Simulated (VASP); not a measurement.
**Te3S: single point with r2SCAN**

The system is Te3S.

```
Te S
1.0
     4.64787    0.00000    0.00000
     0.00000    4.64787    0.00000
     0.00000    0.00000    4.64787
Te S
3 1
Direct
  0.00000 0.50000 0.50000
  0.50000 0.00000 0.50000
  0.50000 0.50000 0.00000
  0.00000 0.00000 0.00000
```

| Item | Value |
| --- | --- |
| Program | VASP 6.6.1 |
| Task | single point |
| Functional | r2SCAN |
| Potentials or basis | VASP PAW PBE potentials, release 64 (Te, S) |
| Cutoff | 520 eV |
| k mesh | 10 × 10 × 10 |
| Occupations | gaussian, width 0.1 eV |
| Spin | no spin polarisation |

| Quantity | Value |
| --- | --- |
| Pressure | -0.1 GPa |
| Band gap on the k mesh | zero (bands 12 and 13 overlap by 2.91 eV) |

Levels at points of the mesh, in eV from the Fermi level:
```csv
k point,band 9,band 10,band 11,band 12,band 13,band 14,band 15,band 16
"(0.00, 0.00, 0.00)",-1.19,-1.19,-0.41,-0.41,-0.41,3.34,3.34,3.34
"(0.50, 0.00, 0.00)",-2.33,-1.88,-0.91,-0.91,0.33,0.33,1.19,1.19
"(0.50, 0.50, 0.00)",-2.51,-2.33,-2.10,-2.10,1.13,1.13,2.19,2.56
"(0.50, 0.50, 0.50)",0.76,0.76,0.76,2.37,2.37,2.78,2.78,2.78
```

Run time: 8 min on 1 thread of AMD EPYC 7R43 64-Core Processor (Zen 3), with other jobs on the host, peak memory 0.25 GiB.

Caveat: the PAW data sets were made with another functional, which shifts forces and pressure a little; spin-orbit coupling is left out, which moves the levels of the heavy elements.
